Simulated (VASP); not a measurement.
Ge2TeO3, 6 atoms in the cell. Symmetry: P4/mmm, No. 123, tetragonal system. Conventional cell: a = 5.714 Å, b = 5.714 Å, c = 3.614 Å, α = 90.00°, β = 90.00°, γ = 90.00°. Ge (site symmetry mmm) has 2 O at 1.81 Å within 2.4 Å. Te (site symmetry 4/mmm) has 4 Ge at 2.86 Å and 8 O at 3.38 Å and 2 Te at 3.61 Å within 3.8 Å. O (site symmetry mmm) has 2 Ge at 1.81 Å within 2.4 Å. Within 3.8 Å of O (site symmetry 4/mmm) lie 6 O at 2.86 to 3.61 Å and 8 Ge at 3.38 Å. The cell was generated, and may not be a known phase.

- Program: VASP 6.6.1
- Task: relaxation of cell and atoms
- Functional: PBE
- Potentials or basis: VASP PAW PBE potentials, release 64 (Ge_d, Te, O)
- Cutoff: 600 eV
- k mesh: 4 × 4 × 6
- Occupations: gaussian, width 0.1 eV
- Spin: no spin polarisation
- Dipole correction: no
- Further INCAR settings: ALGO = Fast; EDIFF = 1e-06; IBRION = 2; EDIFFG = -0.04; NSW = 90; ISIF = 3

Potentials or basis: VASP PAW PBE potentials, release 64 (Ge_d, Te, O).

Command:

```bash
$ cat potpaw_PBE.64/Ge_d/POTCAR potpaw_PBE.64/Te/POTCAR potpaw_PBE.64/O/POTCAR > POTCAR
$ mpirun -np 1 vasp_std > vasp.out
```

Hardware: 1 thread of Oxide Virtual Turin-like Processor, with other jobs on the host.

Problem. Estimate the wall time of this run.

Solution. Wall time 9.6 min on 1 thread of Oxide Virtual Turin-like Processor, with other jobs on the host, peak memory 0.29 GiB. Counts: scf iterations 38, k points 24, ion steps 3.
